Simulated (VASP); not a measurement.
TiTe:

```
CELL_PARAMETERS angstrom
0.00000 3.05007 3.05007
3.05007 0.00000 3.05007
3.05007 3.05007 0.00000
ATOMIC_POSITIONS crystal
Ti 0.50000 0.50000 0.50000
Te 0.00000 0.00000 0.00000
```

Base run:

```yaml
Program: VASP 6.6.1
Functional: r2SCAN
Potentials_or_basis: VASP PAW PBE potentials, release 64 (Ti_sv, Te)
Cutoff: 550 eV
k_mesh: 8 × 8 × 8
Occupations: fermi-dirac, width 0.05 eV
Spin: no spin polarisation
Hubbard_terms: Ti d U = 1.0 eV
```

Its results: band gap on the k mesh zero (bands 9 and 10 overlap by 0.78 eV); pressure -10.9 GPa.

Task: The run is repeated on the same cell with these changes: hubbard terms from Ti d U = 1.0 eV to Ti d U = 2.0 eV. What comes out?

Result: Band gap on the k mesh zero (bands 9 and 10 overlap by 0.79 eV); pressure -10.4 GPa.

Caveats: the cell stands under tension; the PAW data sets were made with another functional, which shifts forces and pressure a little; spin-orbit coupling is left out, which moves the levels of the heavy elements; U without spin polarisation on a metal has little footing; the U is typed as a test and isn't derived for this compound.

Of two timed runs behind this (r2SCAN+U single point; inputs of 2 atoms), the shorter took 69 s of wall time and the longer 1.8 min, on one MPI rank of Intel Xeon 8481C. Launch command: `mpirun -np 1 vasp_std > vasp.out`. The hosts were shared with other jobs, which can slow a run.
